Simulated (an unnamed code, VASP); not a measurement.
# AlGaN2: VASP beside the unnamed code

File INCAR:

```
SYSTEM = AlGaN2
ALGO = Normal ; EDIFF = 1E-6
ENCUT = 600 ; GGA = CA
GGA_COMPAT = .False. ; ISIF = 2
ISMEAR = 0 ; LASPH = .True.
LCHARG = .True. ; LELF = .True.
LREAL = .False. ; LVHAR = .True.
LWAVE = .False. ; NBANDS = 21
NELM = 120 ; PREC = Accurate
SIGMA = 0.05
```

File KPOINTS:

```
k-points
0
Gamma
  12 12 4
  0 0 0
```

POSCAR

```
AlGaN2
1.0
    3.1194019683      0.0000000000      0.0000000000
   -1.5597009841      2.7014813491      0.0000000000
    0.0000000000      0.0000000000      5.0520929712
Al Ga N
1 1 2
Direct
   -0.0132994362     -0.0054329990      1.0015045288
    0.6533672305      0.3279003344      0.4991930383
    0.7065649752      0.3496323303      0.1068749458
   -0.0132994362     -0.0054329990      0.6288274971
```

Input for the unnamed code:

```yaml
crystal:
  lattice:
    - [3.1194019683, 0.0, 0.0]
    - [-1.5597009841, 2.7014813491, 0.0]
    - [0.0, 0.0, 5.0520929712]
  atoms:
    - { symbol: Al, position: [-0.0132994362, -0.005432999, 1.0015045288] }
    - { symbol: Ga, position: [0.6533672305, 0.3279003344, 0.4991930383] }
    - { symbol: "N", position: [0.7065649752, 0.3496323303, 0.1068749458] }
    - { symbol: "N", position: [-0.0132994362, -0.005432999, 0.6288274971] }
basis:
  ecutwfc: 420
kpoints:
  mp_grid: { grid: [12, 12, 4] }
hamiltonian:
  xc: lda
scf:
  occupations: { method: gaussian, width: 0.05 }
output:
  forces: true
  stress: true
  eigenvalues: true
```

Change from the starting cell: atom 3 moved 0.15 Å.

Alike in both runs: task single point; functional LDA; k mesh 12 × 12 × 4; occupations gaussian, width 0.05 eV; no spin polarisation.

|  | VASP | unnamed code |
| --- | --- | --- |
| version | VASP 6.6.1 | unnamed code |
| potentials or method | VASP PAW LDA potentials, release 64 (Al, Ga_d, N) | scalar-relativistic, plane waves, PAW |
| plane-wave cutoff (eV) | 600 | 420 |
| valence electrons in the cell | 26 | 26 |

```tsv
	VASP	unnamed code	unnamed code less VASP
gap on the k mesh at the Fermi level (eV)	3.06	3.04	-0.012
least direct gap on the mesh (eV)	3.06	3.04	-0.012
pressure (GPa)	2.1	1.3	-0.87
traceless stress, the component that is largest in VASP (GPa)	-5.31	-5.14	+0.178
rms of the force components (eV/Å)	0.814	0.802	-0.0123
```

LDA's correlation is that of Perdew and Zunger in VASP and of Perdew and Wang (1992) in the unnamed code. Atom by atom the forces differ by 0.017 eV/Å (rms over components).

Run times:

- unnamed code: 8.6 s of wall time on 2 threads of an Intel Xeon Platinum 8259CL (Skylake/Cascade Lake), started by `dft run input.yaml --threads 2 --pin off --max-ram 5120MiB --backend cpu --events-out ev --progress --plain --runs-dir out`.

Each time is that of a single run on a shared host, so it is rough. A time includes anything else that the run computed. The unnamed code was a development build. These times show the scale of the cost.
